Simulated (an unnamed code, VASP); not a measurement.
**Y in VASP and in the unnamed code**

```xyz
2
Lattice="3.5483 0.0000 0.0000 -1.7741 3.0729 0.0000 0.0000 0.0000 5.4939" Properties=species:S:1:pos:R:3 pbc="T T T"
Y     0.0000    2.0486    1.3735
Y     1.7741    1.0243    4.1205
```

Alike in both runs: task relaxation of cell and atoms; functional LDA; k mesh 12 × 12 × 6; occupations gaussian, width 0.1 eV; no spin polarisation.

```csv
,VASP,unnamed code
version,VASP 6.6.1,unnamed code
potentials or method,"VASP PAW LDA potentials, release 64 (Y_sv), cutoff 600 eV","scalar-relativistic, plane waves, PAW"
valence electrons in the cell,22,22
```

VASP gave:

```
gap on the k mesh at the Fermi level, each at its own relaxed structure (eV) : none
relaxed volume (Å³/atom)                                                     : 29.86
relaxed cell length with the largest relative difference (Å)                 : 3.544
```

What did the unnamed code give for the same quantities?

gap on the k mesh at the Fermi level, each at its own relaxed structure (eV): none; relaxed volume (Å³/atom): 29.95; relaxed cell length with the largest relative difference (Å): 3.548.

LDA's correlation is that of Perdew and Zunger in VASP and of Perdew and Wang (1992) in the unnamed code. A gap of «none» marks a metal or a gap that the smearing closes.

Run times:

|  | VASP | unnamed code |
| --- | --- | --- |
| wall time | not given | 2 s |
| run on | 1 core | 4 threads |
| processor | virtual AMD Turin | Intel Xeon 6975P-C (Granite Rapids) |
| launch command | `mpirun -np 1 vasp_std > vasp.out` | `dft run input.yaml --threads 4 --pin off --max-ram 10240MiB --backend cpu --events-out ev --progress --plain --runs-dir out` |

Each run was timed once on a host shared with other jobs, which can slow it. The unnamed code's time covers its whole relaxation, of 2 steps. The unnamed code was a development build. These times show the scale of the cost.
